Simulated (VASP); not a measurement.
# FeSi (P2_13) in VASP: notebook

The runs below take FeSi through single point, relaxation of cell and atoms, relaxation of the atoms, with PBEsol.

All numbers are computed with VASP 6.6.1; they aren't measurements. Logs are shortened: lines on timing, memory, paths and dates and some standing lists are left out, and cuts for length are marked.

### Step 1. The cell of the first run

The structure is cubic, space group P2_13 (No. 198). The conventional cell has a = 4.404 Å, b = 4.404 Å, c = 4.404 Å, α = 90.00°, β = 90.00°, γ = 90.00°. Fe (site symmetry 3) has 7 Si at 2.26 to 2.47 Å and 6 Fe at 2.70 Å within 3.0 Å. Si (site symmetry 3) has 7 Fe at 2.26 to 2.47 Å and 6 Si at 2.73 Å within 3.0 Å.

### Step 2. Single point, PBEsol

File INCAR:

```
SYSTEM = FeSi
PREC = Accurate
ENCUT = 520
EDIFF = 1E-6
ISMEAR = 0
SIGMA = 0.05
LREAL = .False.
LASPH = .True.
NELM = 100
ALGO = Normal
ISIF = 2
LWAVE = .False.
LCHARG = .False.
GGA = PS
NBANDS = 34
```

File KPOINTS:

```
Automatic mesh
0
Gamma
  8 8 8
  0 0 0
```

File POSCAR:

```
FeSi
1.0
    4.4035373333      0.0000000000      0.0000000000
    0.0000000000      4.4035373333      0.0000000000
    0.0000000000      0.0000000000      4.4035373333
Fe Si
4 4
Direct
    0.1368615787      0.1368615787      0.1368615787
    0.3631384213      0.8631384213      0.6368615787
    0.6368615787      0.3631384213      0.8631384213
    0.8631384213      0.6368615787      0.3631384213
    0.8409949847      0.8409949847      0.8409949847
    0.6590050153      0.1590050153      0.3409949847
    0.3409949847      0.6590050153      0.1590050153
    0.1590050153      0.3409949847      0.6590050153
```

Potentials or basis: VASP PAW PBE potentials, release 64 (Fe, Si).

Run with:

```sh
> cat potpaw_PBE.64/Fe/POTCAR potpaw_PBE.64/Si/POTCAR > POTCAR
> mpirun -np 1 vasp_std > vasp.out
```

OUTCAR:

```text
SYSTEM = FeSi
   PREC = Accurate
   ENCUT = 520
   EDIFF = 1E-6
   ISMEAR = 0
   LREAL = .False.
   LASPH = .True.
   NELM = 100
   ISIF = 2
   GGA = PS

 ion  position               nearest neighbor table
   1  0.137  0.137  0.137-   5 2.26   6 2.29   7 2.29   8 2.29   7 2.47   8 2.47   6 2.47   3 2.70
                             4 2.70   2 2.70   2 2.70   4 2.70   3 2.70
   2  0.363  0.863  0.637-   6 2.26   5 2.29   7 2.29   8 2.29   7 2.47   8 2.47   5 2.47   1 2.70
                             1 2.70   3 2.70   3 2.70   4 2.70   4 2.70
   3  0.637  0.363  0.863-   7 2.26   6 2.29   5 2.29   8 2.29   8 2.47   6 2.47   5 2.47   1 2.70
                             4 2.70   2 2.70   2 2.70   4 2.70   1 2.70
   4  0.863  0.637  0.363-   8 2.26   6 2.29   7 2.29   5 2.29   6 2.47   5 2.47   7 2.47   1 2.70
                             3 2.70   2 2.70   1 2.70   2 2.70   3 2.70
   5  0.841  0.841  0.841-   1 2.26   2 2.29   3 2.29   4 2.29   3 2.47   4 2.47   2 2.47   6 2.73
                             7 2.73   8 2.73   6 2.73   8 2.73   7 2.73
   6  0.659  0.159  0.341-   2 2.26   1 2.29   3 2.29   4 2.29   3 2.47   4 2.47   1 2.47   8 2.73
                             5 2.73   5 2.73   7 2.73   7 2.73   8 2.73
   7  0.341  0.659  0.159-   3 2.26   2 2.29   1 2.29   4 2.29   4 2.47   2 2.47   1 2.47   8 2.73
                             5 2.73   8 2.73   6 2.73   6 2.73   5 2.73
   8  0.159  0.341  0.659-   4 2.26   2 2.29   3 2.29   1 2.29   2 2.47   1 2.47   3 2.47   7 2.73
                             5 2.73   7 2.73   5 2.73   6 2.73   6 2.73

  LATTYP: Found a simple cubic cell.
 ALAT       =     4.4035373333

  Lattice vectors:

 A1 = (   4.4035373333,   0.0000000000,   0.0000000000)
 A2 = (   0.0000000000,   4.4035373333,   0.0000000000)
 A3 = (   0.0000000000,   0.0000000000,   4.4035373333)

Analysis of symmetry for initial positions (statically):
=====================================================================
 Subroutine PRICEL returns:
 Original cell was already a primitive cell.

 Routine SETGRP: Setting up the symmetry group for a
 simple cubic supercell.

 Subroutine GETGRP returns: Found 12 space group operations
 (whereof  3 operations were pure point group operations)
 out of a pool of 48 trial point group operations.

The static configuration has the point symmetry C_3 .
 The point group associated with its full space group is T   .

Analysis of symmetry for dynamics (positions and initial velocities):
=====================================================================
 Subroutine PRICEL returns:
 Original cell was already a primitive cell.

 Routine SETGRP: Setting up the symmetry group for a
 simple cubic supercell.

 Subroutine GETGRP returns: Found 12 space group operations
 (whereof  3 operations were pure point group operations)
 out of a pool of 48 trial point group operations.

The dynamic configuration has the point symmetry C_3 .
 The point group associated with its full space group is T   .

 Subroutine INISYM returns: Found 12 space group operations
 (whereof  3 operations are pure point group operations),
 and found     1 'primitive' translations

----------------------------------------------------------------------------------------

                                     Primitive cell

  volume of cell :      85.3896

  direct lattice vectors                    reciprocal lattice vectors
     4.403537333  0.000000000  0.000000000     0.227090161  0.000000000  0.000000000
     0.000000000  4.403537333  0.000000000     0.000000000  0.227090161  0.000000000
     0.000000000  0.000000000  4.403537333     0.000000000  0.000000000  0.227090161

  length of vectors
     4.403537333  4.403537333  4.403537333     0.227090161  0.227090161  0.227090161

  position of ions in fractional coordinates (direct lattice)
     0.136861579  0.136861579  0.136861579
     0.363138421  0.863138421  0.636861579
     0.636861579  0.363138421  0.863138421
     0.863138421  0.636861579  0.363138421
     0.840994985  0.840994985  0.840994985
     0.659005015  0.159005015  0.340994985
     0.340994985  0.659005015  0.159005015
     0.159005015  0.340994985  0.659005015

  ion indices of the primitive-cell ions
   primitive index   ion index
                 1           1
                 2           2
                 3           3
                 4           4
                 5           5
                 6           6
                 7           7
                 8           8

----------------------------------------------------------------------------------------

 KPOINTS: Automatic mesh

Automatic generation of k-mesh.
 Grid dimensions read from file:
 generate k-points for:    8    8    8

 Generating k-lattice:

  Cartesian coordinates                     Fractional coordinates (reciprocal lattice)
     0.028386270  0.000000000  0.000000000     0.125000000  0.000000000  0.000000000
     0.000000000  0.028386270  0.000000000     0.000000000  0.125000000  0.000000000
     0.000000000  0.000000000  0.028386270     0.000000000  0.000000000  0.125000000

  Length of vectors
     0.028386270  0.028386270  0.028386270

  Shift w.r.t. Gamma in fractional coordinates (k-lattice)
     0.000000000  0.000000000  0.000000000

 Subroutine IBZKPT returns following result:
 ===========================================

 Found     45 irreducible k-points:

 Following reciprocal coordinates:
            Coordinates               Weight
  0.000000  0.000000  0.000000      1.000000
  0.125000  0.000000  0.000000      6.000000
  0.250000  0.000000  0.000000      6.000000
  0.375000  0.000000  0.000000      6.000000
  0.500000  0.000000  0.000000      3.000000
  0.125000  0.125000  0.000000     12.000000
[... 16 lines left out ...]
  0.250000  0.125000  0.125000     24.000000
  0.375000  0.125000  0.125000     24.000000
 [... further k-points ...]
   k-points           NKPTS =     45   k-points in BZ     NKDIM =     45   number of bands    NBANDS=     34
   number of dos      NEDOS =    301   number of ions     NIONS =      8
   total plane-waves  NPLWV =  46656
   dimension x,y,z NGX =    36 NGY =   36 NGZ =   36
   dimension x,y,z NGXF=    72 NGYF=   72 NGZF=   72
   ions per type =               4   4
   NGX,Y,Z   is equivalent  to a cutoff of  13.59, 13.59, 13.59 a.u.
   NGXF,Y,Z  is equivalent  to a cutoff of  27.18, 27.18, 27.18 a.u.
 SYSTEM =  FeSi
   PREC   = accura    normal or accurate (medium, high low for compatibility)
   ISTART =      0    job   : 0-new  1-cont  2-samecut
   ICHARG =      2    charge: 1-file 2-atom 10-const
   ISPIN  =      1    spin polarized calculation?
   LNONCOLLINEAR =      F non collinear calculations
   LSORBIT =      F    spin-orbit coupling
   LASPH  =      T    aspherical Exc in radial PAW
   ENCUT  =  520.0 eV  38.22 Ry    6.18 a.u.   8.19  8.19  8.19*2*pi/ulx,y,z
   NELM   =    100;   NELMIN=  2; NELMDL= -5     # of ELM steps
   EDIFF  = 0.1E-05   stopping-criterion for ELM
   LREAL  =      F    real-space projection
[... 7 lines left out ...]
   TEBEG  =    0.0;   TEEND  =   0.0 temperature during run
   PSTRESS=    0.0 pullay stress
   NELECT =      48.0000    total number of electrons
   NUPDOWN=      -1.0000    fix difference up-down
   EMIN   =  10.00;   EMAX   =-10.00  energy-range for DOS
   EFERMI =   0.00;   METHOD = LEGACY
   ISMEAR =     0;   SIGMA  =   0.05  broadening in eV -4-tet -1-fermi 0-gaus
   EFERMI_NEDOS =   21; number of points for ismear=-14 and -15
   IALGO  =     38    algorithm
   IMIX   =      4    mixing-type and parameters
     AMIX     =   0.40;   BMIX     =  1.00
     AMIX_MAG =   1.60;   BMIX_MAG =  1.00
  volume/ion in A,a.u.               =      10.67        72.03
  Fermi-wavevector in a.u.,A,eV,Ry     =   1.351098  2.553205 24.836975  1.825466
  Thomas-Fermi vector in A             =   2.478548
   LORBIT       =      0    0 simple, 1 ext, 2 COOP (PROOUT), +10 PAW based schemes
   GGA     = PS    functional components
   LHFCALC =     F    Hartree Fock is set to
   AEXX    =    0.0000 exact exchange contribution
   IVDW    =     0    specifies the selected vdW correction
   LEPSILON=     F    determine dielectric tensor
   LRPA    =     F    only Hartree local field effects (RPA)
 non-spin polarized calculation
 Gauss-broadening in eV      SIGMA  =   0.05
  energy-cutoff  :      520.00
  volume of cell :       85.39
 maximum number of plane-waves:      2325
 NGX is ok and might be reduce to    36

 number of electron      48.0000004 magnetization

 Free energy of the ion-electron system (eV)
  ---------------------------------------------------
  ext. energy  EPLUGINS =         0.00000000
  ---------------------------------------------------
  free energy    TOTEN  =       -63.82209472 eV

  energy without entropy =      -63.82112209  energy(sigma->0) =      -63.82160841

 E-fermi :  10.0867     XC(G=0): -13.0498

 val. band max:       10.0147750212   @ k =   0.2500   0.1250   0.1250
 cond. band min:      10.1573592233   @ k =   0.3750   0.1250   0.1250
 fundamental gap:      0.1425842021
 Fermi energy:        10.0867126954

 k-point     1 :       0.0000    0.0000    0.0000
  band No.  band energies     occupation
      1      -3.4680      2.00000
      2       1.9987      2.00000
      3       1.9987      2.00000
      4       1.9987      2.00000
      5       4.8227      2.00000
      6       4.8227      2.00000
[... 26 lines left out ...]
     33      14.4781      0.00000
     34      14.4781      0.00000

 k-point     2 :       0.1250    0.0000    0.0000
  band No.  band energies     occupation
      1      -3.3490      2.00000
      2       1.2251      2.00000
      3       2.0671      2.00000
      4       2.5756      2.00000
      5       4.3440      2.00000
      6       4.8980      2.00000
[... 26 lines left out ...]
     33      14.6022      0.00000
     34      14.6561      0.00000
[... 775 lines left out ...]
     33      14.6350      0.00000
     34      14.8573      0.00000

 k-point    24 :       0.3750    0.1250    0.1250
  band No.  band energies     occupation
      1      -2.1984      2.00000
      2      -0.5489      2.00000
      3       2.0243      2.00000
      4       2.9781      2.00000
      5       3.8222      2.00000
      6       4.5877      2.00000
[... 26 lines left out ...]
     33      14.4186      0.00000
     34      15.1246      0.00000

 [... further k-points ...]

------------------------ aborting loop because EDIFF is reached ----------------------------------------

  FORCE on cell =-STRESS in cart. coord.  units (eV):
  Direction    XX          YY          ZZ          XY          YZ          ZX
  --------------------------------------------------------------------------------------
  -------------------------------------------------------------------------------------
  Total        0.3356240      0.3356240      0.3356240      0.0000000     -0.0000000      0.0000000
  in kB        6.2973599      6.2973599      6.2973599      0.0000000     -0.0000000      0.0000000
  external PRESSURE =       6.2973599 kB  Pullay stress =       0.0000000 kB

 VOLUME and BASIS-vectors are now :
 -----------------------------------------------------------------------------
  energy-cutoff  :      520.00
  volume of cell :       85.39
      direct lattice vectors                 reciprocal lattice vectors
     4.403537333  0.000000000  0.000000000     0.227090161  0.000000000  0.000000000
     0.000000000  4.403537333  0.000000000     0.000000000  0.227090161  0.000000000
     0.000000000  0.000000000  4.403537333     0.000000000  0.000000000  0.227090161

 POSITION                                       TOTAL-FORCE (eV/Angst)
 -----------------------------------------------------------------------------------
      0.60268      0.60268      0.60268         0.027103      0.027103      0.027103
      1.59909      3.80086      2.80444        -0.027103     -0.027103      0.027103
      2.80444      1.59909      3.80086         0.027103     -0.027103     -0.027103
      3.80086      2.80444      1.59909        -0.027103      0.027103     -0.027103
      3.70335      3.70335      3.70335         0.003957      0.003957      0.003957
      2.90195      0.70018      1.50158        -0.003957     -0.003957      0.003957
      1.50158      2.90195      0.70018         0.003957     -0.003957     -0.003957
      0.70018      1.50158      2.90195        -0.003957      0.003957     -0.003957
 -----------------------------------------------------------------------------------
    total drift:                               -0.000001     -0.000001     -0.000000

  FREE ENERGIE OF THE ION-ELECTRON SYSTEM (eV)
  ---------------------------------------------------
  free  energy   TOTEN  =       -63.8220947179 eV

  energy  without entropy=      -63.8211220932  energy(sigma->0) =      -63.82160841
```

Wall time 97 s (1 thread of Intel Xeon 6975P-C (Granite Rapids), shared host); peak memory 0.25 GiB.

What came out:

```yaml
Free_energy: -63.8221 eV
Pressure: 0.6 GPa
Largest_force: 0.047 eV/Å
Band_gap_on_the_k_mesh: 0.14 eV (least direct gap 0.16 eV)
```

Forces on the atoms (eV/Å):
```
Fe   0.027  0.027  0.027
Fe  -0.027 -0.027  0.027
Fe   0.027 -0.027 -0.027
Fe  -0.027  0.027 -0.027
Si   0.004  0.004  0.004
Si  -0.004 -0.004  0.004
Si   0.004 -0.004 -0.004
Si  -0.004  0.004 -0.004
```

Caveat: the PAW data sets were made with another functional, which shifts forces and pressure a little.

### Step 3. Single point, PBEsol (11.10 Å³/atom)

This run uses another cell than the first one, of 11.10 Å³/atom.

File INCAR:

```
ALGO = Normal ; EDIFF = 1E-7
ENCUT = 520 ; GGA = PS
ISIF = 2 ; ISMEAR = 0
LASPH = True ; LCHARG = False
LREAL = False ; LWAVE = False
NBANDS = 34 ; NELM = 60
PREC = Accurate ; SIGMA = 0.05
```

File KPOINTS:

```
k-points
0
Gamma
  8 8 8
```

File POSCAR:

```
FeSi
1.0
    4.4614852593      0.0000000000      0.0000000000
    0.0000000000      4.4614852593      0.0000000000
    0.0000000000      0.0000000000      4.4614852593
Fe Si
4 4
Direct
    0.1349922773      0.1349922773      0.1349922773
    0.3650077227      0.8650077227      0.6349922773
    0.6349922773      0.3650077227      0.8650077227
    0.8650077227      0.6349922773      0.3650077227
    0.8401410916      0.8401410916      0.8401410916
    0.6598589084      0.1598589084      0.3401410916
    0.3401410916      0.6598589084      0.1598589084
    0.1598589084      0.3401410916      0.6598589084
```

Potentials or basis: VASP PAW PBE potentials, release 64 (Fe, Si).

Run with:

```sh
> cat potpaw_PBE.64/Fe/POTCAR potpaw_PBE.64/Si/POTCAR > POTCAR
> mpirun -np 1 vasp_std > vasp.out
```

Run time: 2 min. Hardware: 1 thread of Intel Xeon 6975P-C (Granite Rapids), shared host; peak memory 0.25 GiB.

It converged, with:

```yaml
Free_energy: -63.7368 eV
Pressure: -8.0 GPa
Largest_force: 0.044 eV/Å
Band_gap_on_the_k_mesh: 0.15 eV (least direct gap 0.16 eV)
```

Forces on the atoms (eV/Å):
```
Fe   0.026  0.026  0.026
Fe  -0.026 -0.026  0.026
Fe   0.026 -0.026 -0.026
Fe  -0.026  0.026 -0.026
Si   0.006  0.006  0.006
Si  -0.006 -0.006  0.006
Si   0.006 -0.006 -0.006
Si  -0.006  0.006 -0.006
```

Levels at points of the mesh, in eV from the valence-band top:
```
           k point  band 20  band 21  band 22  band 23  band 24  band 25  band 26  band 27  band 28  band 29
(0.00, 0.00, 0.00)    -0.27    -0.27    -0.27    -0.03    -0.03     0.64     0.64     0.64     3.02     3.02
(0.50, 0.00, 0.00)    -1.22    -0.36    -0.36    -0.01    -0.01     0.19     0.19     1.70     1.70     2.20
(0.50, 0.50, 0.00)    -1.26    -1.00    -1.00    -0.34    -0.34     0.63     0.63     1.28     1.28     2.68
(0.50, 0.50, 0.50)    -0.73    -0.64    -0.64    -0.64    -0.64     0.47     0.47     0.47     0.47     5.59
```

Caveat: the cell stands under tension; the PAW data sets were made with another functional, which shifts forces and pressure a little.

[end of part 1 of 3]
